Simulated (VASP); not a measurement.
# ZrBiS3 (Pm-3m) in VASP: single point with PBE+U

Aim: the single point of ZrBiS3 with PBE+U.

All numbers are computed with VASP 6.6.1; they aren't measurements. Logs are shortened: lines on timing, memory, paths and dates and some standing lists are left out, and cuts for length are marked.

### Step 1. The cell of the first run

It takes space group Pm-3m (No. 221, cubic). The conventional cell has a = 5.114 Å, b = 5.114 Å, c = 5.114 Å, α = 90.00°, β = 90.00°, γ = 90.00°. Within 4.8 Å of Zr (site symmetry m-3m) lie 12 S at 3.62 Å and 8 Bi at 4.43 Å. Within 3.4 Å of Bi (site symmetry m-3m) lie 6 S at 2.56 Å. Within 3.4 Å of S (site symmetry 4/mmm) lie 2 Bi at 2.56 Å.

### Step 2. Single point, PBE+U

File INCAR:

```
SYSTEM = ZrBiS3
PREC = Accurate ; ENCUT = 500
EDIFF = 1E-6 ; ISMEAR = 0
SIGMA = 0.1 ; LREAL = .FALSE.
LASPH = .TRUE. ; NELM = 200
ALGO = Normal ; ISIF = 2
LWAVE = .FALSE. ; LCHARG = .FALSE.
LMAXMIX = 4 ; LDAU = .TRUE.
LDAUTYPE = 2 ; LDAUL = 2 -1 -1
LDAUU = 2 0 0 ; LDAUJ = 0 0 0
LDAUPRINT = 1 ; GGA = PE
NBANDS = 30 ; GGA_COMPAT = .FALSE.
```

File KPOINTS:

```
Automatic mesh
0
G
  8 8 8
  0 0 0
```

File POSCAR:

```
ZrBiS3
1.0
    5.1144117804      0.0000000000      0.0000000000
    0.0000000000      5.1144117804      0.0000000000
    0.0000000000      0.0000000000      5.1144117804
Zr Bi S
1 1 3
Direct
    0.0000000000      0.0000000000      0.0000000000
    0.5000000000      0.5000000000      0.5000000000
    0.0000000000      0.5000000000      0.5000000000
    0.5000000000      0.0000000000      0.5000000000
    0.5000000000      0.5000000000      0.0000000000
```

Potentials or basis: VASP PAW PBE potentials, release 64 (Zr_sv, Bi_d, S).

Launch:

```console
$ cat potpaw_PBE.64/Zr_sv/POTCAR potpaw_PBE.64/Bi_d/POTCAR potpaw_PBE.64/S/POTCAR > POTCAR
$ mpirun -np 1 vasp_std > vasp.out
```

OUTCAR:

```text
SYSTEM = ZrBiS3
   PREC = Accurate
   ENCUT = 500
   EDIFF = 1E-6
   ISMEAR = 0
   LREAL = .FALSE.
   LASPH = .TRUE.
   NELM = 200
   ISIF = 2
   GGA = PE

 ion  position               nearest neighbor table
   1  0.000  0.000  0.000-
   2  0.500  0.500  0.500-   3 2.56   4 2.56   5 2.56   5 2.56   4 2.56   3 2.56
   3  0.000  0.500  0.500-   2 2.56   2 2.56
   4  0.500  0.000  0.500-   2 2.56   2 2.56
   5  0.500  0.500  0.000-   2 2.56   2 2.56

  LATTYP: Found a simple cubic cell.
 ALAT       =     5.1144117804

  Lattice vectors:

 A1 = (   5.1144117804,   0.0000000000,   0.0000000000)
 A2 = (   0.0000000000,   5.1144117804,   0.0000000000)
 A3 = (   0.0000000000,   0.0000000000,   5.1144117804)

Analysis of symmetry for initial positions (statically):
=====================================================================
 Subroutine PRICEL returns:
 Original cell was already a primitive cell.

 Routine SETGRP: Setting up the symmetry group for a
 simple cubic supercell.

 Subroutine GETGRP returns: Found 48 space group operations
 (whereof 48 operations were pure point group operations)
 out of a pool of 48 trial point group operations.

The static configuration has the point symmetry O_h .

Analysis of symmetry for dynamics (positions and initial velocities):
=====================================================================
 Subroutine PRICEL returns:
 Original cell was already a primitive cell.

 Routine SETGRP: Setting up the symmetry group for a
 simple cubic supercell.

 Subroutine GETGRP returns: Found 48 space group operations
 (whereof 48 operations were pure point group operations)
 out of a pool of 48 trial point group operations.

The dynamic configuration has the point symmetry O_h .

 Subroutine INISYM returns: Found 48 space group operations
 (whereof 48 operations are pure point group operations),
 and found     1 'primitive' translations

----------------------------------------------------------------------------------------

                                     Primitive cell

  volume of cell :     133.7787

  direct lattice vectors                    reciprocal lattice vectors
     5.114411780  0.000000000  0.000000000     0.195525907  0.000000000  0.000000000
     0.000000000  5.114411780  0.000000000     0.000000000  0.195525907  0.000000000
     0.000000000  0.000000000  5.114411780     0.000000000  0.000000000  0.195525907

  length of vectors
     5.114411780  5.114411780  5.114411780     0.195525907  0.195525907  0.195525907

  position of ions in fractional coordinates (direct lattice)
     0.000000000  0.000000000  0.000000000
     0.500000000  0.500000000  0.500000000
     0.000000000  0.500000000  0.500000000
     0.500000000  0.000000000  0.500000000
     0.500000000  0.500000000  0.000000000

  ion indices of the primitive-cell ions
   primitive index   ion index
                 1           1
                 2           2
                 3           3
                 4           4
                 5           5

----------------------------------------------------------------------------------------

 KPOINTS: Automatic mesh

Automatic generation of k-mesh.
 Grid dimensions read from file:
 generate k-points for:    8    8    8

 Generating k-lattice:

  Cartesian coordinates                     Fractional coordinates (reciprocal lattice)
     0.024440738  0.000000000  0.000000000     0.125000000  0.000000000  0.000000000
     0.000000000  0.024440738  0.000000000     0.000000000  0.125000000  0.000000000
     0.000000000  0.000000000  0.024440738     0.000000000  0.000000000  0.125000000

[... 40 lines left out ...]
   total plane-waves  NPLWV =  64000
   dimension x,y,z NGX =    40 NGY =   40 NGZ =   40
   dimension x,y,z NGXF=    80 NGYF=   80 NGZF=   80
   ions per type =               1   1   3
   NGX,Y,Z   is equivalent  to a cutoff of  13.00, 13.00, 13.00 a.u.
   NGXF,Y,Z  is equivalent  to a cutoff of  26.00, 26.00, 26.00 a.u.
 SYSTEM =  ZrBiS3
   PREC   = accura    normal or accurate (medium, high low for compatibility)
   ISTART =      0    job   : 0-new  1-cont  2-samecut
   ICHARG =      2    charge: 1-file 2-atom 10-const
   ISPIN  =      1    spin polarized calculation?
   LNONCOLLINEAR =      F non collinear calculations
   LSORBIT =      F    spin-orbit coupling
   LASPH  =      T    aspherical Exc in radial PAW
   ENCUT  =  500.0 eV  36.75 Ry    6.06 a.u.   9.32  9.32  9.32*2*pi/ulx,y,z
   NELM   =    200;   NELMIN=  2; NELMDL= -5     # of ELM steps
   EDIFF  = 0.1E-05   stopping-criterion for ELM
   LREAL  =      F    real-space projection
[... 7 lines left out ...]
   TEBEG  =    0.0;   TEEND  =   0.0 temperature during run
   PSTRESS=    0.0 pullay stress
   NELECT =      45.0000    total number of electrons
   NUPDOWN=      -1.0000    fix difference up-down
   EMIN   =  10.00;   EMAX   =-10.00  energy-range for DOS
   EFERMI =   0.00;   METHOD = LEGACY
   ISMEAR =     0;   SIGMA  =   0.10  broadening in eV -4-tet -1-fermi 0-gaus
   EFERMI_NEDOS =   21; number of points for ismear=-14 and -15
   IALGO  =     38    algorithm
   IMIX   =      4    mixing-type and parameters
     AMIX     =   0.40;   BMIX     =  1.00
     AMIX_MAG =   1.60;   BMIX_MAG =  1.00
  volume/ion in A,a.u.               =      26.76       180.56
  Fermi-wavevector in a.u.,A,eV,Ry     =   1.138544  2.151537 17.637006  1.296283
  Thomas-Fermi vector in A             =   2.275249
   LORBIT       =      0    0 simple, 1 ext, 2 COOP (PROOUT), +10 PAW based schemes
 LDA+U is selected, type is set to LDAUTYPE =  2
   angular momentum for each species LDAUL =     2   -1   -1
   U (eV)           for each species LDAUU =   2.0  0.0  0.0
   J (eV)           for each species LDAUJ =   0.0  0.0  0.0
   GGA     = PE    functional components
   LHFCALC =     F    Hartree Fock is set to
   AEXX    =    0.0000 exact exchange contribution
   IVDW    =     0    specifies the selected vdW correction
   LEPSILON=     F    determine dielectric tensor
   LRPA    =     F    only Hartree local field effects (RPA)
 non-spin polarized calculation
 Gauss-broadening in eV      SIGMA  =   0.10
  energy-cutoff  :      500.00
  volume of cell :      133.78
 maximum number of plane-waves:      3448
 NGX is ok and might be reduce to    40

atom =   1  type =  1  l = 2

 onsite density matrix

spin component  1

  0.1344  0.0000 -0.0000 -0.0000  0.0000
  0.0000  0.1344 -0.0000 -0.0000 -0.0000
 -0.0000 -0.0000  0.1282 -0.0000  0.0000
 -0.0000 -0.0000 -0.0000  0.1344  0.0000
  0.0000 -0.0000  0.0000  0.0000  0.1282

spin component  2

  0.1344  0.0000 -0.0000 -0.0000  0.0000
  0.0000  0.1344 -0.0000 -0.0000 -0.0000
 -0.0000 -0.0000  0.1282 -0.0000  0.0000
 -0.0000 -0.0000 -0.0000  0.1344  0.0000
  0.0000 -0.0000  0.0000  0.0000  0.1282

 occupancies and eigenvectors

  o =  0.1282  v =  0.0000  0.0000  0.9386  0.0000  0.3450  0.0000  0.0000  0.0000  0.0000  0.0000      0.0000  0.0000  0.0000  0.0000  0.0000  0.0000  0.0000  0.0000  0.0000  0.0000
  o =  0.1282  v =  0.0000  0.0000  0.0000  0.0000  0.0000  0.0000  0.0000  0.9386  0.0000  0.3450      0.0000  0.0000  0.0000  0.0000  0.0000  0.0000  0.0000  0.0000  0.0000  0.0000
  o =  0.1282  v =  0.0000 -0.0000 -0.3450  0.0000  0.9386  0.0000  0.0000  0.0000  0.0000  0.0000      0.0000  0.0000  0.0000  0.0000  0.0000  0.0000  0.0000  0.0000  0.0000  0.0000
  o =  0.1282  v =  0.0000  0.0000  0.0000  0.0000  0.0000  0.0000 -0.0000 -0.3450  0.0000  0.9386      0.0000  0.0000  0.0000  0.0000  0.0000  0.0000  0.0000  0.0000  0.0000  0.0000
  o =  0.1344  v =  0.0000  0.5297 -0.0000  0.8482 -0.0000  0.0000  0.0000  0.0000  0.0000  0.0000      0.0000  0.0000  0.0000  0.0000  0.0000  0.0000  0.0000  0.0000  0.0000  0.0000
  o =  0.1344  v =  0.0000  0.0000  0.0000  0.0000  0.0000  1.0000  0.0000  0.0000  0.0000  0.0000      0.0000  0.0000  0.0000  0.0000  0.0000  0.0000  0.0000  0.0000  0.0000  0.0000
  o =  0.1344  v =  1.0000  0.0000  0.0000  0.0000  0.0000  0.0000  0.0000  0.0000  0.0000  0.0000      0.0000  0.0000  0.0000  0.0000  0.0000  0.0000  0.0000  0.0000  0.0000  0.0000
  o =  0.1344  v =  0.0000  0.0000  0.0000  0.0000  0.0000  0.0000  0.5297 -0.0000  0.8482 -0.0000      0.0000  0.0000  0.0000  0.0000  0.0000  0.0000  0.0000  0.0000  0.0000  0.0000
  o =  0.1344  v =  0.0000  0.0000  0.0000  0.0000  0.0000  0.0000  0.8482 -0.0000 -0.5297 -0.0000      0.0000  0.0000  0.0000  0.0000  0.0000  0.0000  0.0000  0.0000  0.0000  0.0000
  o =  0.1344  v =  0.0000  0.8482 -0.0000 -0.5297 -0.0000  0.0000  0.0000  0.0000  0.0000  0.0000      0.0000  0.0000  0.0000  0.0000  0.0000  0.0000  0.0000  0.0000  0.0000  0.0000

 number of electron      44.9999990 magnetization

 Free energy of the ion-electron system (eV)
  ---------------------------------------------------
  ext. energy  EPLUGINS =         0.00000000
  ---------------------------------------------------
  free energy    TOTEN  =       -21.14910225 eV

  energy without entropy =      -21.10416819  energy(sigma->0) =      -21.12663522

 E-fermi :   5.5883     XC(G=0):  -9.3476

 val. band max:        5.5875361942   @ k =   0.3750   0.3750   0.3750
 cond. band min:       5.5897461553   @ k =   0.5000   0.0000   0.0000
 fundamental gap:      0.0022099611
 Fermi energy:         5.5883260095

 k-point     1 :       0.0000    0.0000    0.0000
  band No.  band energies     occupation
      1     -46.5141      2.00000
      2     -24.3799      2.00000
      3     -24.3799      2.00000
      4     -24.3799      2.00000
      5     -17.7796      2.00000
      6     -17.7796      2.00000
[... 781 lines left out ...]
     29       7.5985      0.00000
     30       8.5355      0.00000

 [... further k-points ...]

------------------------ aborting loop because EDIFF is reached ----------------------------------------

  FORCE on cell =-STRESS in cart. coord.  units (eV):
  Direction    XX          YY          ZZ          XY          YZ          ZX
  --------------------------------------------------------------------------------------
  -------------------------------------------------------------------------------------
  Total       -0.0448953     -0.0448953     -0.0448953      0.0000000     -0.0000000      0.0000000
  in kB       -0.5376809     -0.5376809     -0.5376809      0.0000000     -0.0000000      0.0000000
  external PRESSURE =      -0.5376809 kB  Pullay stress =       0.0000000 kB

 VOLUME and BASIS-vectors are now :
 -----------------------------------------------------------------------------
  energy-cutoff  :      500.00
  volume of cell :      133.78
      direct lattice vectors                 reciprocal lattice vectors
     5.114411780  0.000000000  0.000000000     0.195525907  0.000000000  0.000000000
     0.000000000  5.114411780  0.000000000     0.000000000  0.195525907  0.000000000
     0.000000000  0.000000000  5.114411780     0.000000000  0.000000000  0.195525907

 POSITION                                       TOTAL-FORCE (eV/Angst)
 -----------------------------------------------------------------------------------
      0.00000      0.00000      0.00000         0.000000      0.000000      0.000000
      2.55721      2.55721      2.55721         0.000000      0.000000      0.000000
      0.00000      2.55721      2.55721         0.000000      0.000000      0.000000
      2.55721      0.00000      2.55721         0.000000      0.000000      0.000000
      2.55721      2.55721      0.00000         0.000000      0.000000      0.000000
 -----------------------------------------------------------------------------------
    total drift:                                0.000000      0.000000     -0.000000

  FREE ENERGIE OF THE ION-ELECTRON SYSTEM (eV)
  ---------------------------------------------------
  free  energy   TOTEN  =       -21.1491022474 eV

  energy  without entropy=      -21.1041681936  energy(sigma->0) =      -21.12663522
```

It took 2.4 min on 1 thread of Oxide Virtual Turin-like, shared host; peak memory 0.28 GiB.

What came out:

```
Free energy            : -21.1491 eV
Pressure               : -0.1 GPa
Band gap on the k mesh : zero (an odd number of electrons rules out a gap without spin polarisation)
```

Eigenvalues of the final occupation matrices:
```tsv
site	spin	trace	eigenvalues
site 1 d	1	0.66	0.13 0.13 0.13 0.13 0.13
site 1 d	2	0.66	0.13 0.13 0.13 0.13 0.13
```

Caveat: spin-orbit coupling is left out, which moves the levels of the heavy elements; an odd number of electrons without spin polarisation forces a metal; a magnetic or distorted state may lie lower; U without spin polarisation on a metal has little footing.
